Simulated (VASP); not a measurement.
Crystal: Ga2SeS2.

```
Ga Se S
1.0
     4.44400    0.00000    0.00000
    -2.22200    3.84861    0.00000
     0.00000    0.00000    7.73730
Ga Se S
2 1 2
Direct
  0.00000 0.00000 0.69236
  0.00000 0.00000 0.30764
  0.00000 0.00000 0.00000
  0.33333 0.66667 0.50000
  0.66667 0.33333 0.50000
```

The cell was generated, and may not be a known phase.

```yaml
Program: VASP 6.6.1
Task: relaxation of cell and atoms
Functional: PBE
Potentials_or_basis: VASP PAW PBE potentials, release 64 (Ga_d, Se, S)
Cutoff: 500 eV
k_mesh: 12 × 12 × 6
Occupations: gaussian, width 0.1 eV
Spin: no spin polarisation
```

At the start: pressure -0.1 GPa; volume 26.47 Å³/atom.

Question: How do energy, volume and symmetry change on relaxing?

Answer: Over 8 steps the energy falls by 3.1 meV/atom and the volume is 26.35 Å³/atom (-0.4 %); space group P6/mmm (No. 191, to 0.1 Å) before and after.

Step by step:
| step | energy change (eV) | largest force (eV/Å) | pressure (GPa) | volume (Å³) |
| --- | --- | --- | --- | --- |
| 1 | 0.0000 | 0.1864 | -0.05 | 132.33 |
| 2 | -0.0050 | 0.1530 | -0.03 | 132.17 |
| 3 | -0.0141 | 0.0515 | 0.05 | 131.65 |
| 4 | -0.0048 | 0.2133 | 0.29 | 130.55 |
| 5 | -0.0155 | 0.0048 | 0.11 | 131.38 |
| 6 | -0.0155 | 0.0030 | 0.11 | 131.35 |
| 7 | -0.0156 | 0.0055 | -0.07 | 132.00 |
| 8 | -0.0157 | 0.0044 | 0.00 | 131.77 |

Final structure:
```
CELL_PARAMETERS angstrom
4.48538 0.00000 0.00000
-2.24269 3.88445 0.00000
0.00000 0.00000 7.56280
ATOMIC_POSITIONS crystal
Ga 0.00000 0.00000 0.68581
Ga 0.00000 0.00000 0.31419
Se 0.00000 0.00000 0.00000
S 0.33333 0.66667 0.50000
S 0.66667 0.33333 0.50000
```

Run time: a run of the PBE cell relaxation behind this (5 atoms in its input) needed 10 min of wall time on one MPI rank of Intel Xeon 6975P-C (Granite Rapids). Launch command: `mpirun -np 1 vasp_std > vasp.out`. The host was shared with other jobs, which can slow a run.
